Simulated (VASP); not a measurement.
# InSb (Pmmn) in VASP: a series of runs, part 2 of 2

VASP 6.6.1. Earlier steps stand in the parts before.

**3. Single point, PBE (22.96 Å³/atom)**

This run uses another cell than the first one, of 22.96 Å³/atom.

The input, INCAR:

```
PREC = Accurate
ENCUT = 520
EDIFF = 1E-6
ISMEAR = -1
SIGMA = 0.08
LREAL = F
LASPH = T
NELM = 100
ALGO = Normal
ISIF = 2
LWAVE = F
LCHARG = F
GGA = PE
NBANDS = 26
```

The input, KPOINTS:

```
regular mesh
0
Gamma
  6 6 11
```

The input, POSCAR:

```
InSb
1.0
    5.3210458966      0.0000000000      0.0000000000
    0.0000000000      5.6736632744      0.0000000000
    0.0000000000      0.0000000000      3.0424423336
In Sb
2 2
Direct
    0.0000000000      0.0000000000      0.0000000000
    0.5000000000      0.5000000000      0.0000000000
    0.5000000000      0.0000000000      0.8350000000
    0.0000000000      0.5000000000      0.1650000000
```

Potentials or basis: VASP PAW PBE potentials, release 64 (In_d, Sb).

On the command line:

```bash
> cat potpaw_PBE.64/In_d/POTCAR potpaw_PBE.64/Sb/POTCAR > POTCAR
> mpirun -np 1 vasp_std > vasp.out
```

OUTCAR:

```text
PREC = Accurate
   ENCUT = 520
   EDIFF = 1E-6
   ISMEAR = -1
   LREAL = F
   LASPH = T
   NELM = 100
   ISIF = 2
   GGA = PE

 ion  position               nearest neighbor table
   1  0.000  0.000  0.000-   3 2.71   3 2.71   4 2.88   4 2.88   3 3.68   3 3.68   4 3.81   4 3.81
                             2 3.89   2 3.89   2 3.89   2 3.89
   2  0.500  0.500  0.000-   4 2.71   4 2.71   3 2.88   3 2.88   4 3.68   4 3.68   3 3.81   3 3.81
                             1 3.89   1 3.89   1 3.89   1 3.89
   3  0.500  0.000  0.835-   1 2.71   1 2.71   2 2.88   2 2.88   1 3.68   1 3.68   2 3.81   2 3.81

   4  0.000  0.500  0.165-   2 2.71   2 2.71   1 2.88   1 2.88   2 3.68   2 3.68   1 3.81   1 3.81

  LATTYP: Found a simple orthorhombic cell.
 ALAT       =     3.0424423336
 B/A-ratio  =     1.7489389488
 C/A-ratio  =     1.8648383937

  Lattice vectors:

 A1 = (   0.0000000000,   0.0000000000,   3.0424423336)
 A2 = (   5.3210458966,   0.0000000000,   0.0000000000)
 A3 = (   0.0000000000,   5.6736632744,   0.0000000000)

Analysis of symmetry for initial positions (statically):
=====================================================================
 Subroutine PRICEL returns:
 Original cell was already a primitive cell.

 Routine SETGRP: Setting up the symmetry group for a
 simple orthorhombic supercell.

 Subroutine GETGRP returns: Found  8 space group operations
 (whereof  4 operations were pure point group operations)
 out of a pool of  8 trial point group operations.

The static configuration has the point symmetry C_2v.
 The point group associated with its full space group is D_2h.

Analysis of symmetry for dynamics (positions and initial velocities):
=====================================================================
 Subroutine PRICEL returns:
 Original cell was already a primitive cell.

 Routine SETGRP: Setting up the symmetry group for a
 simple orthorhombic supercell.

 Subroutine GETGRP returns: Found  8 space group operations
 (whereof  4 operations were pure point group operations)
 out of a pool of  8 trial point group operations.

The dynamic configuration has the point symmetry C_2v.
 The point group associated with its full space group is D_2h.

 Subroutine INISYM returns: Found  8 space group operations
 (whereof  4 operations are pure point group operations),
 and found     1 'primitive' translations

----------------------------------------------------------------------------------------

                                     Primitive cell

  volume of cell :      91.8508

  direct lattice vectors                    reciprocal lattice vectors
     5.321045897  0.000000000  0.000000000     0.187932978  0.000000000  0.000000000
     0.000000000  5.673663274  0.000000000     0.000000000  0.176252969  0.000000000
     0.000000000  0.000000000  3.042442334     0.000000000  0.000000000  0.328683305

  length of vectors
     5.321045897  5.673663274  3.042442334     0.187932978  0.176252969  0.328683305

  position of ions in fractional coordinates (direct lattice)
     0.000000000  0.000000000  0.000000000
     0.500000000  0.500000000  0.000000000
     0.500000000  0.000000000  0.835000000
     0.000000000  0.500000000  0.165000000

  ion indices of the primitive-cell ions
   primitive index   ion index
                 1           1
                 2           2
                 3           3
                 4           4
[... 28 lines left out ...]
            Coordinates               Weight
  0.000000  0.000000  0.000000      1.000000
  0.166667  0.000000  0.000000      2.000000
  0.333333  0.000000  0.000000      2.000000
  0.500000  0.000000  0.000000      1.000000
  0.000000  0.166667  0.000000      2.000000
  0.166667  0.166667  0.000000      4.000000
[... 16 lines left out ...]
  0.333333  0.166667  0.090909      8.000000
  0.500000  0.166667  0.090909      4.000000
 [... further k-points ...]
   k-points           NKPTS =     96   k-points in BZ     NKDIM =     96   number of bands    NBANDS=     26
   number of dos      NEDOS =    301   number of ions     NIONS =      4
   total plane-waves  NPLWV =  40320
   dimension x,y,z NGX =    40 NGY =   42 NGZ =   24
   dimension x,y,z NGXF=    80 NGYF=   84 NGZF=   48
   ions per type =               2   2
   NGX,Y,Z   is equivalent  to a cutoff of  12.50, 12.31, 13.11 a.u.
   NGXF,Y,Z  is equivalent  to a cutoff of  24.99, 24.61, 26.23 a.u.
 SYSTEM =  unknown system
   PREC   = accura    normal or accurate (medium, high low for compatibility)
   ISTART =      0    job   : 0-new  1-cont  2-samecut
   ICHARG =      2    charge: 1-file 2-atom 10-const
   ISPIN  =      1    spin polarized calculation?
   LNONCOLLINEAR =      F non collinear calculations
   LSORBIT =      F    spin-orbit coupling
   LASPH  =      T    aspherical Exc in radial PAW
   ENCUT  =  520.0 eV  38.22 Ry    6.18 a.u.   9.89 10.55  5.66*2*pi/ulx,y,z
   NELM   =    100;   NELMIN=  2; NELMDL= -5     # of ELM steps
   EDIFF  = 0.1E-05   stopping-criterion for ELM
   LREAL  =      F    real-space projection
   EDIFFG = 0.1E-04   stopping-criterion for IOM
   NSW    =      0    number of steps for IOM
   IBRION =     -1    ionic relax: 0-MD 1-quasi-New 2-CG
   NFREE  =      0    steps in history (QN), initial steepest desc. (CG)
   ISIF   =      2    stress and relaxation
   ISYM   =      2    0-nonsym 1-usesym 2-fastsym
   POTIM  = 0.5000    time-step for ionic-motion
   TEBEG  =    0.0;   TEEND  =   0.0 temperature during run
   PSTRESS=    0.0 pullay stress
   NELECT =      36.0000    total number of electrons
   NUPDOWN=      -1.0000    fix difference up-down
   EMIN   =  10.00;   EMAX   =-10.00  energy-range for DOS
   EFERMI =   0.00;   METHOD = LEGACY
   ISMEAR =    -1;   SIGMA  =   0.08  broadening in eV -4-tet -1-fermi 0-gaus
   EFERMI_NEDOS =   21; number of points for ismear=-14 and -15
   IALGO  =     38    algorithm
   IMIX   =      4    mixing-type and parameters
     AMIX     =   0.40;   BMIX     =  1.00
     AMIX_MAG =   1.60;   BMIX_MAG =  1.00
  volume/ion in A,a.u.               =      22.96       154.96
  Fermi-wavevector in a.u.,A,eV,Ry     =   1.198068  2.264020 19.529343  1.435366
  Thomas-Fermi vector in A             =   2.333966
   LORBIT       =      0    0 simple, 1 ext, 2 COOP (PROOUT), +10 PAW based schemes
   GGA     = PE    functional components
   LHFCALC =     F    Hartree Fock is set to
   AEXX    =    0.0000 exact exchange contribution
   IVDW    =     0    specifies the selected vdW correction
   LEPSILON=     F    determine dielectric tensor
   LRPA    =     F    only Hartree local field effects (RPA)
 non-spin polarized calculation
  energy-cutoff  :      520.00
  volume of cell :       91.85
 maximum number of plane-waves:      2504
 NGX is ok and might be reduce to    40

 number of electron      36.0000007 magnetization

 Free energy of the ion-electron system (eV)
  ---------------------------------------------------
  ext. energy  EPLUGINS =         0.00000000
  ---------------------------------------------------
  free energy    TOTEN  =       -11.91613751 eV

  energy without entropy =      -11.88639620  energy(sigma->0) =      -11.90126686

 E-fermi :   9.8611     XC(G=0): -10.8109

 val. band max:        9.8482988748   @ k =   0.1667   0.3333   0.4545
 cond. band min:       9.8719115576   @ k =   0.1667   0.5000   0.4545
 fundamental gap:      0.0236126828
 Fermi energy:         9.8610996767

 k-point     1 :       0.0000    0.0000    0.0000
  band No.  band energies     occupation
      1      -5.5451      2.00000
      2      -5.5171      2.00000
      3      -5.3757      2.00000
      4      -5.1655      2.00000
      5      -5.1448      2.00000
      6      -4.9945      2.00000
[... 685 lines left out ...]
     25      17.0953      0.00000
     26      17.0953      0.00000

 [... further k-points ...]

------------------------ aborting loop because EDIFF is reached ----------------------------------------

  FORCE on cell =-STRESS in cart. coord.  units (eV):
  Direction    XX          YY          ZZ          XY          YZ          ZX
  --------------------------------------------------------------------------------------
  -------------------------------------------------------------------------------------
  Total       19.1693307      9.7514258      6.2000847      0.0000000      0.0000000      0.0000000
  in kB      334.3756272    170.0966592    108.1496926      0.0000000      0.0000000      0.0000000
  external PRESSURE =     204.2073263 kB  Pullay stress =       0.0000000 kB

 VOLUME and BASIS-vectors are now :
 -----------------------------------------------------------------------------
  energy-cutoff  :      520.00
  volume of cell :       91.85
      direct lattice vectors                 reciprocal lattice vectors
     5.321045897  0.000000000  0.000000000     0.187932978  0.000000000  0.000000000
     0.000000000  5.673663274  0.000000000     0.000000000  0.176252969  0.000000000
     0.000000000  0.000000000  3.042442334     0.000000000  0.000000000  0.328683305

 POSITION                                       TOTAL-FORCE (eV/Angst)
 -----------------------------------------------------------------------------------
      0.00000      0.00000      0.00000         0.000000      0.000000      0.288848
      2.66052      2.83683      0.00000         0.000000      0.000000     -0.288848
      2.66052      0.00000      2.54044         0.000000      0.000000     -0.817980
      0.00000      2.83683      0.50200         0.000000      0.000000      0.817980
 -----------------------------------------------------------------------------------
    total drift:                               -0.000000      0.000000     -0.000000

  FREE ENERGIE OF THE ION-ELECTRON SYSTEM (eV)
  ---------------------------------------------------
  free  energy   TOTEN  =       -11.9161375093 eV

  energy  without entropy=      -11.8863962044  energy(sigma->0) =      -11.90126686
```

OSZICAR:

```text
N       E                     dE             d eps       ncg     rms          rms(c)
DAV:   1     0.300621113638E+03    0.30062E+03   -0.15929E+04  5002   0.158E+03
DAV:   2     0.139703049249E+02   -0.28665E+03   -0.27968E+03  5144   0.384E+02
DAV:   3    -0.111156103098E+02   -0.25086E+02   -0.24659E+02  6244   0.128E+02
DAV:   4    -0.120117831588E+02   -0.89617E+00   -0.89328E+00  5958   0.248E+01
DAV:   5    -0.120636064260E+02   -0.51823E-01   -0.51818E-01  7852   0.541E+00    0.708E+00
DAV:   6    -0.119380654774E+02    0.12554E+00   -0.22818E-01  6916   0.782E+00    0.392E+00
DAV:   7    -0.119178592281E+02    0.20206E-01   -0.10235E-01  7096   0.370E+00    0.748E-01
DAV:   8    -0.119160010043E+02    0.18582E-02   -0.13673E-02  6670   0.147E+00    0.401E-01
DAV:   9    -0.119161399451E+02   -0.13894E-03   -0.10110E-03  6454   0.208E-01    0.873E-02
DAV:  10    -0.119161317505E+02    0.81945E-05   -0.36040E-05  6930   0.559E-02    0.316E-02
DAV:  11    -0.119161375204E+02   -0.57698E-05   -0.80726E-06  5338   0.253E-02    0.146E-02
DAV:  12    -0.119161375093E+02    0.11082E-07   -0.47164E-07  2998   0.722E-03
   1 F= -.11916138E+02 E0= -.11901267E+02  d E =-.297413E-01
```

It took 4.6 min on 1 thread of Oxide Virtual Turin-like, shared host; peak memory 0.3 GiB.

Results:

```
Free energy            : -11.9161 eV
Pressure               : 20.4 GPa
Largest force          : 0.818 eV/Å
Band gap on the k mesh : zero (bands 18 and 19 overlap by 3.45 eV)
```

Forces in eV/Å, atoms in the order of the input:
```
In   0.000  0.000  0.289
In   0.000  0.000 -0.289
Sb   0.000  0.000 -0.818
Sb   0.000  0.000  0.818
```

Caveat: the stress differs along the axes, from 11 to 33 GPa; spin-orbit coupling is left out, which moves the levels of the heavy elements.

The gap in the log of VASP goes by the Fermi energy; the results here count the filled bands.